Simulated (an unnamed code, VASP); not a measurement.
BaTiO3: VASP beside the unnamed code

Contents of POSCAR:

```
BaTiO3
1.0
    3.9723652526      0.0000000000      0.0000000000
    0.0000000000      3.9723652526      0.0000000000
    0.0000000000      0.0000000000      4.1122285626
Ba Ti O
1 1 3
Direct
    0.0000000000      0.0000000000     -0.0043576161
    0.5000000000      0.5000000000      0.4775258081
    0.5000000000      0.5000000000      0.0345450385
    0.5000000000      0.0000000000      0.5176433848
    0.0000000000      0.5000000000      0.5176433848
```

Contents of INCAR.step1:

```
SYSTEM = BaTiO3
PREC = Accurate
ENCUT = 520
EDIFF = 1E-5
ISMEAR = 0
SIGMA = 0.01
LREAL = .FALSE.
LASPH = .TRUE.
NELM = 60
ALGO = Normal
ISIF = 2
LWAVE = .TRUE.
LCHARG = .FALSE.
GGA = PE
NBANDS = 28
KPAR = 2
```

The input INCAR.step2:

```
SYSTEM = BaTiO3
PREC = Accurate
ENCUT = 520
EDIFF = 1E-6
ISMEAR = 0
SIGMA = 0.01
LREAL = .FALSE.
LASPH = .TRUE.
NELM = 60
ALGO = Normal
ISIF = 2
LWAVE = .FALSE.
LCHARG = .FALSE.
GGA = PE
LHFCALC = .TRUE.
HFSCREEN = 0.2079
PRECFOCK = Fast
ISTART = 1
NBANDS = 28
KPAR = 2
```

File KPOINTS:

```
Automatic mesh
0
G
  4 4 4
  0 0 0
```

Input for the unnamed code:

```yaml
crystal:
  lattice:
    - [3.9723652526, 0.0, 0.0]
    - [0.0, 3.9723652526, 0.0]
    - [0.0, 0.0, 4.1122285626]
  atoms:
    - { symbol: Ba, position: [0.0, 0.0, -0.0043576161] }
    - { symbol: Ti, position: [0.5, 0.5, 0.4775258081] }
    - { symbol: O, position: [0.5, 0.5, 0.0345450385] }
    - { symbol: O, position: [0.5, 0.0, 0.5176433848] }
    - { symbol: O, position: [0.0, 0.5, 0.5176433848] }
kpoints:
  mp_grid: { grid: [4, 4, 4] }
  band_path:
    path:
      - [0.0, 0.0, 0.0]
      - [0.0, 0.5, 0.0]
      - [0.5, 0.5, 0.0]
      - [0.0, 0.0, 0.5]
      - [0.0, 0.5, 0.5]
      - [0.5, 0.5, 0.5]
      - [-0.5, -0.5, 0.479167]
    npoints: 1
hamiltonian:
  xc: hse06
scf:
  occupations: { method: fixed }
  n_extra_bands: 5
output:
  forces: true
  stress: true
  eigenvalues: true
  write_density: true
  write_potential: true
  elf: true
  volumetric_format: npy
```

Alike in both runs: task single point; functional HSE06; k mesh 4 × 4 × 4; no spin polarisation.

|  | VASP | unnamed code |
| --- | --- | --- |
| version | VASP 6.6.1 | unnamed code |
| potentials or method | VASP PAW PBE potentials, release 64 (Ba_sv, Ti_sv, O) | plane waves, PAW |
| plane-wave cutoff (eV) | 520 | 420 |
| occupations | gaussian, width 0.01 eV | fixed |
| valence electrons in the cell | 40 | 40 |

The unnamed code gave:

* gap on the k mesh at the Fermi level (eV): 3.31
* pressure (GPa): -2.1
* rms of the force components (eV/Å): 0.106

Question: What did VASP give for the same quantities?

Answer: gap on the k mesh at the Fermi level (eV): 3.25; pressure (GPa): -0.5; rms of the force components (eV/Å): 0.084.

Atom by atom the forces differ by 0.025 eV/Å (rms over components). The unnamed code's warnings: stress exchange threshold loose, stress scf threshold loose.

Neither program's run includes spin-orbit coupling.

Time and hardware:

|  | VASP | unnamed code |
| --- | --- | --- |
| wall time | not given | 37 s |
| run on | 2 cores (one MPI rank each) | 4 threads |
| processor | Intel Xeon Platinum 8488C (Sapphire Rapids) | Arm Neoverse V2 |
| launch command | `mpirun -np 2 vasp_std > vasp.out` | `dft run input.yaml --threads 4 --pin off --max-ram 5529MiB --backend cpu --events-out ev --progress --plain --runs-dir out` |

Each time is that of a single run on a host shared with other jobs, which can slow it. A run may also have computed things that aren't shown. The unnamed code was a development build.
